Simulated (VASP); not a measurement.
# Cr (P6_3/mmc) in VASP: notebook

Cr is run at these levels: PBEsol; tasks: relaxation of shape and atoms at fixed volume.

All numbers are computed with VASP 6.6.1; they aren't measurements. Logs are shortened: lines on timing, memory, paths and dates and some standing lists are left out, and cuts for length are marked.

**1. The cell of the first run**

It takes space group P6_3/mmc (No. 194, hexagonal). The conventional cell has a = 2.359 Å, b = 2.359 Å, c = 4.194 Å, α = 90.00°, β = 90.00°, γ = 120.00°. Within 3.1 Å of Cr (site symmetry -6m2) lie 12 Cr at 2.36 to 2.50 Å.

This isn't the form of Cr at room conditions, which is bcc.

**2. Relaxation of shape and atoms at fixed volume, PBEsol (10.10 Å³/atom)**

File INCAR:

```
SYSTEM = Cr
PREC = Accurate
ENCUT = 600
EDIFF = 1E-6
ISMEAR = 0
SIGMA = 0.1
LREAL = .FALSE.
LASPH = .TRUE.
NELM = 80
ALGO = Fast
ISIF = 4
LWAVE = .FALSE.
LCHARG = .FALSE.
GGA = PS
IBRION = 2
NSW = 50
EDIFFG = -0.01
```

File KPOINTS:

```
regular mesh
0
G
  18 18 10
  0 0 0
```

File POSCAR:

```
Cr
1.0
    2.3589295900      0.0000000000      0.0000000000
   -1.1794647950      2.0428929507      0.0000000000
    0.0000000000      0.0000000000      4.1937781084
Cr
2
Direct
    0.3333333333      0.6666666667      0.2500000000
    0.6666666667      0.3333333333      0.7500000000
```

Potentials or basis: VASP PAW PBE potentials, release 64 (Cr_pv).

Started as:

```sh
$ cat potpaw_PBE.64/Cr_pv/POTCAR > POTCAR
$ mpirun -np 1 vasp_std > vasp.out
```

OUTCAR:

```text
SYSTEM = Cr
   PREC = Accurate
   ENCUT = 600
   EDIFF = 1E-6
   ISMEAR = 0
   LREAL = .FALSE.
   LASPH = .TRUE.
   NELM = 80
   ISIF = 4
   GGA = PS
   IBRION = 2
   NSW = 50
   EDIFFG = -0.01

 ion  position               nearest neighbor table
   1  0.333  0.667  0.250-   2 2.50   2 2.50   2 2.50   2 2.50   2 2.50   2 2.50
   2  0.667  0.333  0.750-   1 2.50   1 2.50   1 2.50   1 2.50   1 2.50   1 2.50

  LATTYP: Found a hexagonal cell.
 ALAT       =     2.3589295900
 C/A-ratio  =     1.7778309816

  Lattice vectors:

 A1 = (   2.3589295900,   0.0000000000,   0.0000000000)
 A2 = (  -1.1794647950,   2.0428929507,   0.0000000000)
 A3 = (   0.0000000000,   0.0000000000,   4.1937781084)

Analysis of symmetry for initial positions (statically):
=====================================================================
 Subroutine PRICEL returns:
 Original cell was already a primitive cell.

 Routine SETGRP: Setting up the symmetry group for a
 hexagonal supercell.

 Subroutine GETGRP returns: Found 24 space group operations
 (whereof 12 operations were pure point group operations)
 out of a pool of 24 trial point group operations.

The static configuration has the point symmetry D_3d.
 The point group associated with its full space group is D_6h.

Analysis of symmetry for dynamics (positions and initial velocities):
=====================================================================
 Subroutine PRICEL returns:
 Original cell was already a primitive cell.

 Routine SETGRP: Setting up the symmetry group for a
 hexagonal supercell.

 Subroutine GETGRP returns: Found 24 space group operations
 (whereof 12 operations were pure point group operations)
 out of a pool of 24 trial point group operations.

The dynamic configuration has the point symmetry D_3d.
 The point group associated with its full space group is D_6h.

 Subroutine INISYM returns: Found 24 space group operations
 (whereof 12 operations are pure point group operations),
 and found     1 'primitive' translations

----------------------------------------------------------------------------------------

                                     Primitive cell

  volume of cell :      20.2100

  direct lattice vectors                    reciprocal lattice vectors
     2.358929590  0.000000000  0.000000000     0.423921089  0.244750955  0.000000000
    -1.179464795  2.042892951  0.000000000     0.000000000  0.489501909  0.000000000
     0.000000000  0.000000000  4.193778108     0.000000000  0.000000000  0.238448476

  length of vectors
     2.358929590  2.358929590  4.193778108     0.489501909  0.489501909  0.238448476

  position of ions in fractional coordinates (direct lattice)
     0.333333333  0.666666667  0.250000000
     0.666666667  0.333333333  0.750000000

  ion indices of the primitive-cell ions
   primitive index   ion index
                 1           1
                 2           2

----------------------------------------------------------------------------------------

 KPOINTS: regular mesh

Automatic generation of k-mesh.
 Grid dimensions read from file:
 generate k-points for:   18   18   10

 Generating k-lattice:

  Cartesian coordinates                     Fractional coordinates (reciprocal lattice)
     0.023551172  0.013597275  0.000000000     0.055555556  0.000000000  0.000000000
     0.000000000  0.027194551  0.000000000     0.000000000  0.055555556  0.000000000
     0.000000000  0.000000000  0.023844848     0.000000000  0.000000000  0.100000000

  Length of vectors
     0.027194551  0.027194551  0.023844848

  Shift w.r.t. Gamma in fractional coordinates (k-lattice)
     0.000000000  0.000000000  0.000000000

 Subroutine IBZKPT returns following result:
 ===========================================

 Found    222 irreducible k-points:

 Following reciprocal coordinates:
            Coordinates               Weight
  0.000000  0.000000  0.000000      1.000000
  0.055556  0.000000  0.000000      6.000000
  0.111111  0.000000  0.000000      6.000000
  0.166667  0.000000  0.000000      6.000000
  0.222222  0.000000  0.000000      6.000000
  0.277778  0.000000  0.000000      6.000000
[... 16 lines left out ...]
  0.333333  0.111111  0.000000     12.000000
  0.388889  0.111111  0.000000     12.000000
 [... further k-points ...]
   k-points           NKPTS =    222   k-points in BZ     NKDIM =    222   number of bands    NBANDS=     16
   number of dos      NEDOS =    301   number of ions     NIONS =      2
   total plane-waves  NPLWV =  14400
   dimension x,y,z NGX =    20 NGY =   20 NGZ =   36
   dimension x,y,z NGXF=    40 NGYF=   40 NGZF=   72
   ions per type =               2
   NGX,Y,Z   is equivalent  to a cutoff of  14.10, 14.10, 14.27 a.u.
   NGXF,Y,Z  is equivalent  to a cutoff of  28.19, 28.19, 28.54 a.u.
 SYSTEM =  Cr
   PREC   = accura    normal or accurate (medium, high low for compatibility)
   ISTART =      0    job   : 0-new  1-cont  2-samecut
   ICHARG =      2    charge: 1-file 2-atom 10-const
   ISPIN  =      1    spin polarized calculation?
   LNONCOLLINEAR =      F non collinear calculations
   LSORBIT =      F    spin-orbit coupling
   LASPH  =      T    aspherical Exc in radial PAW
   ENCUT  =  600.0 eV  44.10 Ry    6.64 a.u.   4.71  4.71  8.38*2*pi/ulx,y,z
   NELM   =     80;   NELMIN=  2; NELMDL= -5     # of ELM steps
   EDIFF  = 0.1E-05   stopping-criterion for ELM
   LREAL  =      F    real-space projection
   EDIFFG = -.1E-01   stopping-criterion for IOM
   NSW    =     50    number of steps for IOM
   IBRION =      2    ionic relax: 0-MD 1-quasi-New 2-CG
   NFREE  =      1    steps in history (QN), initial steepest desc. (CG)
   ISIF   =      4    stress and relaxation
   ISYM   =      2    0-nonsym 1-usesym 2-fastsym
   POTIM  = 0.5000    time-step for ionic-motion
   TEBEG  =    0.0;   TEEND  =   0.0 temperature during run
   PSTRESS=    0.0 pullay stress
   NELECT =      24.0000    total number of electrons
   NUPDOWN=      -1.0000    fix difference up-down
   EMIN   =  10.00;   EMAX   =-10.00  energy-range for DOS
   EFERMI =   0.00;   METHOD = LEGACY
   ISMEAR =     0;   SIGMA  =   0.10  broadening in eV -4-tet -1-fermi 0-gaus
   EFERMI_NEDOS =   21; number of points for ismear=-14 and -15
   IALGO  =     68    algorithm
   IMIX   =      4    mixing-type and parameters
     AMIX     =   0.40;   BMIX     =  1.00
     AMIX_MAG =   1.60;   BMIX_MAG =  1.00
  volume/ion in A,a.u.               =      10.10        68.19
  Fermi-wavevector in a.u.,A,eV,Ry     =   1.733631  3.276087 40.891971  3.005475
  Thomas-Fermi vector in A             =   2.807580
   LORBIT       =      0    0 simple, 1 ext, 2 COOP (PROOUT), +10 PAW based schemes
   GGA     = PS    functional components
   LHFCALC =     F    Hartree Fock is set to
   AEXX    =    0.0000 exact exchange contribution
   IVDW    =     0    specifies the selected vdW correction
   LEPSILON=     F    determine dielectric tensor
   LRPA    =     F    only Hartree local field effects (RPA)
 conjugate gradient relaxation of ions
 non-spin polarized calculation
 RMM-DIIS sequential band-by-band and
 Gauss-broadening in eV      SIGMA  =   0.10
  energy-cutoff  :      600.00
  volume of cell :       20.21
 maximum number of plane-waves:       691
 NGX is ok and might be reduce to    20
   NGX =  9   NGY =  9   NGZ = 17

--------------------------------------- Ionic step        1  -------------------------------------------

 number of electron      24.0000011 magnetization

 Free energy of the ion-electron system (eV)
  ---------------------------------------------------
  ext. energy  EPLUGINS =         0.00000000
  ---------------------------------------------------
  free energy    TOTEN  =       -19.33232336 eV

  energy without entropy =      -19.32003549  energy(sigma->0) =      -19.32617942

------------------------ aborting loop because EDIFF is reached ----------------------------------------

  FORCE on cell =-STRESS in cart. coord.  units (eV):
  Direction    XX          YY          ZZ          XY          YZ          ZX
  --------------------------------------------------------------------------------------
  -------------------------------------------------------------------------------------
  Total        5.3999402      5.3999402      5.2319967      0.0000000      0.0000000      0.0000000
  in kB      428.0884327    428.0884327    414.7744620      0.0000000      0.0000000      0.0000000
  external PRESSURE =     423.6504425 kB  Pullay stress =       0.0000000 kB
[... 57 lines left out ...]
  energy  without entropy=      -19.3197471169  energy(sigma->0) =      -19.32607727

--------------------------------------- Ionic step        3  -------------------------------------------

 number of electron      24.0000010 magnetization

 Free energy of the ion-electron system (eV)
  ---------------------------------------------------
  ext. energy  EPLUGINS =         0.00000000
  ---------------------------------------------------
  free energy    TOTEN  =       -19.33244286 eV

  energy without entropy =      -19.31993163  energy(sigma->0) =      -19.32618724

 E-fermi :  12.6460     XC(G=0): -14.6143

 val. band max:       12.6422940273   @ k =   0.3333   0.0000   0.0000
 cond. band min:      12.6474631577   @ k =   0.3889   0.2222   0.0000
 fundamental gap:      0.0051691304
 Fermi energy:        12.6459591133

 k-point     1 :       0.0000    0.0000    0.0000
  band No.  band energies     occupation
      1     -30.6970      2.00000
      2     -29.5145      2.00000
      3     -29.3603      2.00000
      4     -29.3603      2.00000
      5     -29.2492      2.00000
      6     -29.2492      2.00000
[... 8 lines left out ...]
     15      13.8839      0.00000
     16      13.8839      0.00000
[... 420 lines left out ...]
  band No.  band energies     occupation
      1     -30.6601      2.00000
      2     -30.4933      2.00000
      3     -30.0739      2.00000
      4     -29.8022      2.00000
      5     -29.6982      2.00000
      6     -29.6025      2.00000
[... 8 lines left out ...]
     15      15.3057      0.00000
     16      15.8770      0.00000

 [... further k-points ...]

------------------------ aborting loop because EDIFF is reached ----------------------------------------

  FORCE on cell =-STRESS in cart. coord.  units (eV):
  Direction    XX          YY          ZZ          XY          YZ          ZX
  --------------------------------------------------------------------------------------
  -------------------------------------------------------------------------------------
  Total        5.3255359      5.3255359      5.3280328      0.0000000     -0.0000000      0.0000000
  in kB      422.1899216    422.1899216    422.3878642      0.0000000     -0.0000000      0.0000000
  external PRESSURE =     422.2559025 kB  Pullay stress =       0.0000000 kB
[... 17 lines left out ...]
  FREE ENERGIE OF THE ION-ELECTRON SYSTEM (eV)
  ---------------------------------------------------
  free  energy   TOTEN  =       -19.3324428555 eV

  energy  without entropy=      -19.3199316274  energy(sigma->0) =      -19.32618724

 reached required accuracy - stopping structural energy minimisation
```

It took 2.6 min on 1 thread of Intel Xeon Platinum 8488C (Sapphire Rapids), shared host; peak memory 0.2 GiB.

What came out:

* Free energy: -19.3324 eV
* Energy gained by relaxing: 0.1 meV/atom
* Ionic steps: 3
* Pressure after relaxing: 42.2 GPa
* Band gap on the k mesh: zero (bands 12 and 13 overlap by 1.60 eV)

The path:
```csv
step,energy change (eV),largest force (eV/Å),pressure (GPa),volume (Å³)
1,0.0000,0.0000,42.37,20.21
2,-0.0001,0.0000,42.26,20.21
3,-0.0001,0.0000,42.23,20.21
```

Final structure:
```xyz
2
Lattice="2.3610 0.0000 0.0000 -1.1805 2.0447 0.0000 0.0000 0.0000 4.1866" Properties=species:S:1:pos:R:3 pbc="T T T"
Cr    0.0000    1.3631    1.0466
Cr    1.1805    0.6816    3.1399
```

Levels at points of the mesh, in eV from the Fermi level:
| k point | band 10 | band 11 | band 12 | band 13 | band 14 | band 15 |
| --- | --- | --- | --- | --- | --- | --- |
| (0.00, 0.00, 0.00) | -0.51 | -0.51 | -0.07 | -0.07 | 0.13 | 1.24 |
| (0.50, 0.00, 0.00) | -1.14 | -0.51 | -0.33 | -0.28 | 2.89 | 3.48 |
| (0.00, 0.00, 0.50) | -1.90 | -0.49 | -0.49 | -0.49 | -0.49 | 2.21 |
| (0.50, 0.00, 0.50) | -3.09 | 1.09 | 1.09 | 1.69 | 1.69 | 3.57 |

Caveat: the PAW data sets were made with another functional, which shifts forces and pressure a little; the run has no spin polarisation. Spin polarisation is off, so any magnetic state and its effect on volume and gap are missing.

**3. Relaxation of shape and atoms at fixed volume, PBEsol (10.45 Å³/atom)**

This run uses another cell than the first one, of 10.45 Å³/atom.

File INCAR:

```
SYSTEM = Cr
  PREC = Accurate
  ENCUT = 600
  EDIFF = 1E-6
  ISMEAR = 0
  SIGMA = 0.1
  LREAL = .False.
  LASPH = .True.
  NELM = 60
  ALGO = Normal
  ISIF = 4
  LWAVE = .False.
  LCHARG = .False.
  GGA = PS
  IBRION = 2
  NSW = 50
  EDIFFG = -0.01
```

File KPOINTS:

```
regular mesh
0
Gamma
  18 18 10
  0 0 0
```

File POSCAR:

```
Cr
1.0
    2.3834999685      0.0000000000      0.0000000000
   -1.1917499843      2.0641715226      0.0000000000
    0.0000000000      0.0000000000      4.2477976837
Cr
2
Direct
    0.3333333333      0.6666666667      0.2500000000
    0.6666666667      0.3333333333      0.7500000000
```

Potentials or basis: VASP PAW PBE potentials, release 64 (Cr_pv).

Started as:

```sh
$ cat potpaw_PBE.64/Cr_pv/POTCAR > POTCAR
$ mpirun -np 1 vasp_std > vasp.out
```

Run time: 1.7 min. Hardware: 1 thread of Intel Xeon Platinum 8488C (Sapphire Rapids), shared host; peak memory 0.2 GiB.

It converged, with:

```
Free energy               : -19.4853 eV
Energy gained by relaxing : 0.1 meV/atom
Ionic steps               : 3
Pressure after relaxing   : 28.9 GPa
Band gap on the k mesh    : zero (bands 12 and 13 overlap by 1.52 eV)
```

The path:
| step | energy change (eV) | largest force (eV/Å) | pressure (GPa) | volume (Å³) |
| --- | --- | --- | --- | --- |
| 1 | 0.0000 | 0.0000 | 29.01 | 20.90 |
| 2 | -0.0001 | 0.0000 | 28.92 | 20.90 |
| 3 | -0.0001 | 0.0000 | 28.92 | 20.90 |

Final structure:
```
Cr
1.0
     2.38540    0.00000    0.00000
    -1.19270    2.06582    0.00000
     0.00000    0.00000    4.24104
Cr
2
Direct
  0.33333 0.66667 0.25000
  0.66667 0.33333 0.75000
```

Levels at points of the mesh, in eV from the Fermi level:
```
           k point  band 8  band 9  band 10  band 11  band 12  band 13  band 14  band 15  band 16
(0.00, 0.00, 0.00)   -4.55   -1.41    -0.48    -0.48    -0.06    -0.06     0.02     1.21     1.21
(0.50, 0.00, 0.00)   -4.08   -3.94    -1.11    -0.53    -0.28    -0.28     2.75     3.34     3.50
(0.00, 0.00, 0.50)   -5.87   -1.85    -1.85    -0.45    -0.45    -0.45    -0.45     2.12     2.12
(0.50, 0.00, 0.50)   -4.59   -2.96    -2.96     1.06     1.06     1.59     1.59     3.43     3.43
```

Caveat: the PAW data sets were made with another functional, which shifts forces and pressure a little; the run has no spin polarisation.

**4. Relaxation of shape and atoms at fixed volume, PBEsol (10.79 Å³/atom)**

This run uses another cell than the first one, of 10.79 Å³/atom.

File INCAR:

```
SYSTEM = Cr
PREC = Accurate
ENCUT = 600
EDIFF = 1E-7
ISMEAR = 0
SIGMA = 0.1
LREAL = .FALSE.
LASPH = .TRUE.
NELM = 100
ALGO = Fast
ISIF = 4
LWAVE = .FALSE.
LCHARG = .FALSE.
GGA = PS
IBRION = 2
NSW = 50
EDIFFG = -0.01
```

File KPOINTS:

```
regular mesh
0
G
  18 18 10
  0 0 0
```

File POSCAR:

```
Cr
1.0
    2.4074407567      0.0000000000      0.0000000000
   -1.2037203784      2.0849048534      0.0000000000
    0.0000000000      0.0000000000      4.3009992696
Cr
2
Direct
    0.3333333333      0.6666666667      0.2500000000
    0.6666666667      0.3333333333      0.7500000000
```

Started as:

```sh
$ cat potpaw_PBE.64/Cr_pv/POTCAR > POTCAR
$ mpirun -np 1 vasp_std > vasp.out
```

Run time: 2.8 min. Hardware: 1 thread of Intel Xeon Platinum 8488C (Sapphire Rapids), shared host; peak memory 0.2 GiB.

The run converged. Its results:

```
Free energy               : -19.5851 eV
Energy gained by relaxing : 0.0 meV/atom
Ionic steps               : 3
Pressure after relaxing   : 17.5 GPa
Band gap on the k mesh    : zero (bands 12 and 13 overlap by 1.45 eV)
```

Final structure:
```xyz
2
Lattice="2.4091 0.0000 0.0000 -1.2046 2.0864 0.0000 0.0000 0.0000 4.2950" Properties=species:S:1:pos:R:3 pbc="T T T"
Cr    0.0000    1.3909    1.0737
Cr    1.2046    0.6955    3.2212
```

Levels at points of the mesh, in eV from the Fermi level:
```csv
k point,band 8,band 9,band 10,band 11,band 12,band 13,band 14,band 15,band 16
"(0.00, 0.00, 0.00)",-4.43,-1.36,-0.44,-0.44,-0.08,-0.05,-0.05,1.17,1.17
"(0.50, 0.00, 0.00)",-3.91,-3.82,-1.07,-0.55,-0.29,-0.24,2.62,3.21,3.36
"(0.00, 0.00, 0.50)",-5.82,-1.79,-1.79,-0.41,-0.41,-0.41,-0.41,2.03,2.03
"(0.50, 0.00, 0.50)",-4.42,-2.83,-2.83,1.03,1.03,1.51,1.51,3.29,3.29
```

Caveat: the PAW data sets were made with another functional, which shifts forces and pressure a little; the run has no spin polarisation. Spin polarisation is off, so any magnetic state and its effect on volume and gap are missing.

**5. Relaxation of shape and atoms at fixed volume, PBEsol (11.14 Å³/atom)**

This run uses another cell than the first one, of 11.14 Å³/atom.

File INCAR:

```
PREC = Accurate
ENCUT = 600
EDIFF = 1E-6
ISMEAR = 0
SIGMA = 0.1
LREAL = False
LASPH = True
NELM = 100
ALGO = Normal
ISIF = 4
LWAVE = False
LCHARG = False
GGA = PS
IBRION = 2
NSW = 50
EDIFFG = -0.01
```

File KPOINTS:

```
regular mesh
0
Gamma
  18 18 10
```

File POSCAR:

```
Cr
1.0
    2.4307543779      0.0000000000      0.0000000000
   -1.2153771890      2.1050950416      0.0000000000
    0.0000000000      0.0000000000      4.3535377389
Cr
2
Direct
    0.3333333333      0.6666666667      0.2500000000
    0.6666666667      0.3333333333      0.7500000000
```

Started as:

```sh
$ cat potpaw_PBE.64/Cr_pv/POTCAR > POTCAR
$ mpirun -np 1 vasp_std > vasp.out
```

Wall time 84 s (1 thread of Intel Xeon Platinum 8488C (Sapphire Rapids), shared host); peak memory 0.2 GiB.

The run converged. Its results:

```
Free energy               : -19.6396 eV
Energy gained by relaxing : 0.0 meV/atom
Ionic steps               : 2
Pressure after relaxing   : 7.8 GPa
Band gap on the k mesh    : zero (bands 12 and 13 overlap by 1.39 eV)
```

Stress tensor (GPa, compression positive):
```
7.73 0.00 0.00
0.00 7.73 0.00
0.00 0.00 7.93
```

Final structure:
```
Cr
1.0
     2.43289    0.00000    0.00000
    -1.21645    2.10694    0.00000
     0.00000    0.00000    4.34590
Cr
2
Direct
  0.33333 0.66667 0.25000
  0.66667 0.33333 0.75000
```

Levels at points of the mesh, in eV from the Fermi level:
```csv
k point,band 9,band 10,band 11,band 12,band 13,band 14,band 15,band 16
"(0.00, 0.00, 0.00)",-1.32,-0.41,-0.41,-0.15,-0.04,-0.04,1.14,1.14
"(0.50, 0.00, 0.00)",-3.70,-1.04,-0.56,-0.29,-0.21,2.51,3.09,3.23
"(0.00, 0.00, 0.50)",-1.73,-1.73,-0.38,-0.38,-0.38,-0.38,1.95,1.95
"(0.50, 0.00, 0.50)",-2.71,-2.71,0.99,0.99,1.43,1.43,3.17,3.17
```

Caveat: the PAW data sets were made with another functional, which shifts forces and pressure a little; the run has no spin polarisation. Spin polarisation is off, so any magnetic state and its effect on volume and gap are missing.

**6. Summary**

| cell | gap on the mesh (eV) | pressure (GPa) |
| --- | --- | --- |
| relaxed from a = 2.359, b = 2.359, c = 4.194 Å, angles 90.0, 90.0, 120.0°, 2 atoms | none | 42.2 |
| relaxed from a = 2.383, b = 2.383, c = 4.248 Å, angles 90.0, 90.0, 120.0°, 2 atoms | none | 28.9 |
| relaxed from a = 2.407, b = 2.407, c = 4.301 Å, angles 90.0, 90.0, 120.0°, 2 atoms | none | 17.5 |
| relaxed from a = 2.431, b = 2.431, c = 4.354 Å, angles 90.0, 90.0, 120.0°, 2 atoms | none | 7.8 |

Alike in all rows: task relaxation of shape and atoms at fixed volume; level PBEsol; potentials or basis VASP PAW PBE potentials, release 64 (Cr_pv); no spin polarisation; k mesh 18 × 18 × 10; cutoff (eV) 600; smearing gaussian 0.1 eV.

Caveats: the PAW data sets were made with another functional, which shifts forces and pressure a little; the run has no spin polarisation.

Absolute energies hang on the potentials; compare differences alone.
